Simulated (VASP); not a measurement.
# Ta2Se (P4/nmm) in VASP: electric field gradients with LDA

Aim: the electric field gradients of Ta2Se with LDA.

All numbers are computed with VASP 6.6.1; they aren't measurements. Logs are shortened: lines on timing, memory, paths and dates and some standing lists are left out, and cuts for length are marked.

## Step 1: The cell of the first run

The structure is tetragonal, space group P4/nmm (No. 129). The conventional cell has a = 3.375 Å, b = 3.375 Å, c = 9.832 Å, α = 90.00°, β = 90.00°, γ = 90.00°. Ta (site symmetry 4mm) has 4 Se at 2.67 Å and 9 Ta at 2.90 to 3.38 Å within 3.5 Å. Within 3.7 Å of Ta (site symmetry 4mm) lie 13 Ta at 2.83 to 3.38 Å and 1 Se at 2.84 Å. Se (site symmetry 4mm) has 5 Ta at 2.67 to 2.84 Å and 8 Se at 3.38 to 3.55 Å within 3.6 Å.

## Step 2: Electric field gradients, LDA

INCAR

```
PREC     = Accurate       # precision mode
ENCUT    = 400            # plane-wave cutoff, eV
EDIFF    = 1E-8           # SCF threshold, eV
ISMEAR   = -1             # smearing method
SIGMA    = 0.1            # smearing width, eV
LREAL    = F              # projectors in reciprocal space
LASPH    = T              # aspherical terms in the spheres
NELM     = 120            # most SCF steps
ALGO     = Normal         # electronic algorithm
ISIF     = 2              # what is computed and relaxed
LWAVE    = F              # write WAVECAR
LCHARG   = F              # write CHGCAR
LEFG     = T            
NBANDS   = 37             # bands
GGA_COMPAT= F
```

KPOINTS

```
Automatic mesh
0
Gamma
  8 8 3
```

POSCAR

```
Ta2Se
1.0
    3.3750000000      0.0000000000      0.0000000000
    0.0000000000      3.3750000000      0.0000000000
    0.0000000000      0.0000000000      9.8320000000
Ta Se
4 2
Direct
    0.5000000000      0.0000000000      0.7553000000
    0.0000000000      0.5000000000      0.2447000000
    0.5000000000      0.0000000000      0.0776000000
    0.0000000000      0.5000000000      0.9224000000
    0.5000000000      0.0000000000      0.3665000000
    0.0000000000      0.5000000000      0.6335000000
```

Potentials or basis: VASP PAW LDA potentials, release 64 (Ta_pv, Se).

Launch:

```console
$ cat potpaw_LDA.64/Ta_pv/POTCAR potpaw_LDA.64/Se/POTCAR > POTCAR
$ mpirun -np 1 vasp_std > vasp.out
```

OUTCAR:

```text
PREC = Accurate
   ENCUT = 400
   EDIFF = 1E-8
   ISMEAR = -1
   LREAL = F
   LASPH = T
   NELM = 120
   ISIF = 2

 ion  position               nearest neighbor table
   1  0.500  0.000  0.755-   6 2.67   6 2.67   6 2.67   6 2.67   4 2.90   4 2.90   4 2.90   4 2.90
                             3 3.17
   2  0.000  0.500  0.245-   5 2.67   5 2.67   5 2.67   5 2.67   3 2.90   3 2.90   3 2.90   3 2.90
                             4 3.17
   3  0.500  0.000  0.078-   4 2.83   4 2.83   4 2.83   4 2.83   5 2.84   2 2.90   2 2.90   2 2.90
                             2 2.90   1 3.17
   4  0.000  0.500  0.922-   3 2.83   3 2.83   3 2.83   3 2.83   6 2.84   1 2.90   1 2.90   1 2.90
                             1 2.90   2 3.17
   5  0.500  0.000  0.367-   2 2.67   2 2.67   2 2.67   2 2.67   3 2.84
   6  0.000  0.500  0.633-   1 2.67   1 2.67   1 2.67   1 2.67   4 2.84

  LATTYP: Found a simple tetragonal cell.
 ALAT       =     3.3750000000
 C/A-ratio  =     2.9131851852

  Lattice vectors:

 A1 = (   3.3750000000,   0.0000000000,   0.0000000000)
 A2 = (   0.0000000000,   3.3750000000,   0.0000000000)
 A3 = (   0.0000000000,   0.0000000000,   9.8320000000)

Analysis of symmetry for initial positions (statically):
=====================================================================
 Subroutine PRICEL returns:
 Original cell was already a primitive cell.

 Routine SETGRP: Setting up the symmetry group for a
 simple tetragonal supercell.

 Subroutine GETGRP returns: Found 16 space group operations
 (whereof  8 operations were pure point group operations)
 out of a pool of 16 trial point group operations.

The static configuration has the point symmetry D_2d.
 The point group associated with its full space group is D_4h.

Analysis of symmetry for dynamics (positions and initial velocities):
=====================================================================
 Subroutine PRICEL returns:
 Original cell was already a primitive cell.

 Routine SETGRP: Setting up the symmetry group for a
 simple tetragonal supercell.

 Subroutine GETGRP returns: Found 16 space group operations
 (whereof  8 operations were pure point group operations)
 out of a pool of 16 trial point group operations.

The dynamic configuration has the point symmetry D_2d.
 The point group associated with its full space group is D_4h.

 Subroutine INISYM returns: Found 16 space group operations
 (whereof  8 operations are pure point group operations),
 and found     1 'primitive' translations

----------------------------------------------------------------------------------------

                                     Primitive cell

  volume of cell :     111.9926

  direct lattice vectors                    reciprocal lattice vectors
     3.375000000  0.000000000  0.000000000     0.296296296  0.000000000  0.000000000
     0.000000000  3.375000000  0.000000000     0.000000000  0.296296296  0.000000000
     0.000000000  0.000000000  9.832000000     0.000000000  0.000000000  0.101708706

  length of vectors
     3.375000000  3.375000000  9.832000000     0.296296296  0.296296296  0.101708706

  position of ions in fractional coordinates (direct lattice)
     0.500000000  0.000000000  0.755300000
     0.000000000  0.500000000  0.244700000
     0.500000000  0.000000000  0.077600000
     0.000000000  0.500000000  0.922400000
     0.500000000  0.000000000  0.366500000
     0.000000000  0.500000000  0.633500000

  ion indices of the primitive-cell ions
   primitive index   ion index
                 1           1
                 2           2
                 3           3
                 4           4
                 5           5
                 6           6

----------------------------------------------------------------------------------------

 KPOINTS: Automatic mesh

Automatic generation of k-mesh.
 Grid dimensions read from file:
 generate k-points for:    8    8    3

[... 61 lines left out ...]
   ENCUT  =  400.0 eV  29.40 Ry    5.42 a.u.   5.50  5.50 16.03*2*pi/ulx,y,z
   NELM   =    120;   NELMIN=  2; NELMDL= -5     # of ELM steps
   EDIFF  = 0.1E-07   stopping-criterion for ELM
   LREAL  =      F    real-space projection
   EDIFFG = 0.1E-06   stopping-criterion for IOM
   NSW    =      0    number of steps for IOM
   IBRION =     -1    ionic relax: 0-MD 1-quasi-New 2-CG
   NFREE  =      0    steps in history (QN), initial steepest desc. (CG)
   ISIF   =      2    stress and relaxation
   ISYM   =      2    0-nonsym 1-usesym 2-fastsym
   POTIM  = 0.5000    time-step for ionic-motion
   TEBEG  =    0.0;   TEEND  =   0.0 temperature during run
   PSTRESS=    0.0 pullay stress
   NELECT =      56.0000    total number of electrons
   NUPDOWN=      -1.0000    fix difference up-down
   EMIN   =  10.00;   EMAX   =-10.00  energy-range for DOS
   EFERMI =   0.00;   METHOD = LEGACY
   ISMEAR =    -1;   SIGMA  =   0.10  broadening in eV -4-tet -1-fermi 0-gaus
   EFERMI_NEDOS =   21; number of points for ismear=-14 and -15
   IALGO  =     38    algorithm
   IMIX   =      4    mixing-type and parameters
     AMIX     =   0.40;   BMIX     =  1.00
     AMIX_MAG =   1.60;   BMIX_MAG =  1.00
  volume/ion in A,a.u.               =      18.67       125.96
  Fermi-wavevector in a.u.,A,eV,Ry     =   1.299395  2.455500 22.972432  1.688426
  Thomas-Fermi vector in A             =   2.430661
   LORBIT       =      0    0 simple, 1 ext, 2 COOP (PROOUT), +10 PAW based schemes
   GGA     = CA    functional components
   LHFCALC =     F    Hartree Fock is set to
   AEXX    =    0.0000 exact exchange contribution
   IVDW    =     0    specifies the selected vdW correction
   LEPSILON=     F    determine dielectric tensor
   LRPA    =     F    only Hartree local field effects (RPA)
 non-spin polarized calculation
  energy-cutoff  :      400.00
  volume of cell :      111.99
 maximum number of plane-waves:      2073
 NGX is ok and might be reduce to    24

 number of electron      55.9999978 magnetization

 Free energy of the ion-electron system (eV)
  ---------------------------------------------------
  ext. energy  EPLUGINS =         0.00000000
  ---------------------------------------------------
  free energy    TOTEN  =       -62.53711773 eV

  energy without entropy =      -62.42927715  energy(sigma->0) =      -62.48319744

 E-fermi :   6.3528     XC(G=0): -12.0004

 val. band max:        6.3446111220   @ k =   0.1250   0.0000   0.0000
 cond. band min:       6.3646761317   @ k =   0.2500   0.1250   0.3333
 fundamental gap:      0.0200650098
 Fermi energy:         6.3528375905

 k-point     1 :       0.0000    0.0000    0.0000
  band No.  band energies     occupation
      1     -28.4234      2.00000
      2     -28.4234      2.00000
      3     -28.4031      2.00000
      4     -28.4031      2.00000
      5     -28.3444      2.00000
      6     -28.2969      2.00000
[... 949 lines left out ...]
     36       9.4385      0.00000
     37       9.5422      0.00000

 [... further k-points ...]

------------------------ aborting loop because EDIFF is reached ----------------------------------------

  FORCE on cell =-STRESS in cart. coord.  units (eV):
  Direction    XX          YY          ZZ          XY          YZ          ZX
  --------------------------------------------------------------------------------------
  -------------------------------------------------------------------------------------
  Total       -4.3731713     -4.3731713     -3.8008457      0.0000000      0.0000000     -0.0000000
  in kB      -62.5630116    -62.5630116    -54.3752659      0.0000000      0.0000000     -0.0000000
  external PRESSURE =     -59.8337630 kB  Pullay stress =       0.0000000 kB

 VOLUME and BASIS-vectors are now :
 -----------------------------------------------------------------------------
  energy-cutoff  :      400.00
  volume of cell :      111.99
      direct lattice vectors                 reciprocal lattice vectors
     3.375000000  0.000000000  0.000000000     0.296296296  0.000000000  0.000000000
     0.000000000  3.375000000  0.000000000     0.000000000  0.296296296  0.000000000
     0.000000000  0.000000000  9.832000000     0.000000000  0.000000000  0.101708706

 POSITION                                       TOTAL-FORCE (eV/Angst)
 -----------------------------------------------------------------------------------
      1.68750      0.00000      7.42611        -0.000000      0.000000      0.249953
      0.00000      1.68750      2.40589        -0.000000      0.000000     -0.249953
      1.68750      0.00000      0.76296        -0.000000      0.000000     -0.149091
      0.00000      1.68750      9.06904         0.000000      0.000000      0.149091
      1.68750      0.00000      3.60343         0.000000      0.000000     -0.252636
      0.00000      1.68750      6.22857        -0.000000      0.000000      0.252636
 -----------------------------------------------------------------------------------
    total drift:                                0.000000      0.000000      0.000000

  FREE ENERGIE OF THE ION-ELECTRON SYSTEM (eV)
  ---------------------------------------------------
  free  energy   TOTEN  =       -62.5371177342 eV

  energy  without entropy=      -62.4292771457  energy(sigma->0) =      -62.48319744

 Electric field gradients (V/A^2)
---------------------------------------------------------------------
 ion       V_xx      V_yy      V_zz      V_xy      V_xz      V_yz
---------------------------------------------------------------------
   1     -22.248   -22.248    44.495     0.000     0.000     0.000
   2     -22.248   -22.248    44.495    -0.000    -0.000     0.000
   3     -77.356   -77.356   154.712    -0.000    -0.000     0.000
   4     -77.356   -77.356   154.712     0.000    -0.000     0.000
   5     -32.218   -32.218    64.437     0.000    -0.000    -0.000
   6     -32.218   -32.218    64.437    -0.000     0.000     0.000
---------------------------------------------------------------------

 Electric field gradients after diagonalization (V/A^2)
 (convention: |V_zz| > |V_xx| > |V_yy|)
----------------------------------------------------------------------
 ion       V_xx      V_yy      V_zz     asymmetry (V_yy - V_xx)/ V_zz
----------------------------------------------------------------------
   1     -22.248   -22.248    44.495       0.000
   2     -22.248   -22.248    44.495       0.000
   3     -77.356   -77.356   154.712       0.000
   4     -77.356   -77.356   154.712       0.000
   5     -32.218   -32.218    64.437       0.000
   6     -32.218   -32.218    64.437       0.000
----------------------------------------------------------------------

           NMR quadrupolar parameters

 Cq : quadrupolar parameter    Cq=e*Q*V_zz/h
 eta: asymmetry parameters     (V_yy - V_xx)/ V_zz
 Q  : nuclear electric quadrupole moment in mb (millibarn)
----------------------------------------------------------------------
 ion       Cq(MHz)       eta       Q (mb)
----------------------------------------------------------------------
   1       0.108       0.000       1.000
   2       0.108       0.000       1.000
   3       0.374       0.000       1.000
   4       0.374       0.000       1.000
   5       0.156       0.000       1.000
   6       0.156       0.000       1.000
----------------------------------------------------------------------
```

It took 73 s on 1 thread of Intel Xeon 8481C, shared host; peak memory 0.2 GiB.

What came out:

```yaml
Free_energy: -62.5371 eV
Pressure: -6.0 GPa
Largest_force: 0.253 eV/Å
Band_gap_on_the_k_mesh: zero (bands 28 and 29 overlap by 0.16 eV)
Largest_electric_field_gradient_by_atom: Ta +44.5, +154.7 (each value once); Se +64.4 V/Å²
```

Forces on the atoms (eV/Å):
```
Ta   0.000  0.000  0.250
Ta   0.000  0.000 -0.250
Ta   0.000  0.000 -0.149
Ta   0.000  0.000  0.149
Se   0.000  0.000 -0.253
Se   0.000  0.000  0.253
```

Electric field gradients, principal values (V/Å²):
```
atom    least   middle  greatest (by size)
1 Ta  -22.248  -22.248              44.495
2 Ta  -22.248  -22.248              44.495
3 Ta  -77.356  -77.356             154.712
4 Ta  -77.356  -77.356             154.712
5 Se  -32.218  -32.218              64.437
6 Se  -32.218  -32.218              64.437
```

Caveat: the cell stands under tension; without QUAD_EFG the Cq values of the log hold for a quadrupole moment of 1 mb, not for the nuclei; spin-orbit coupling is left out, which moves the levels of the heavy elements.

The gap in the log of VASP goes by the Fermi energy; the results here count the filled bands.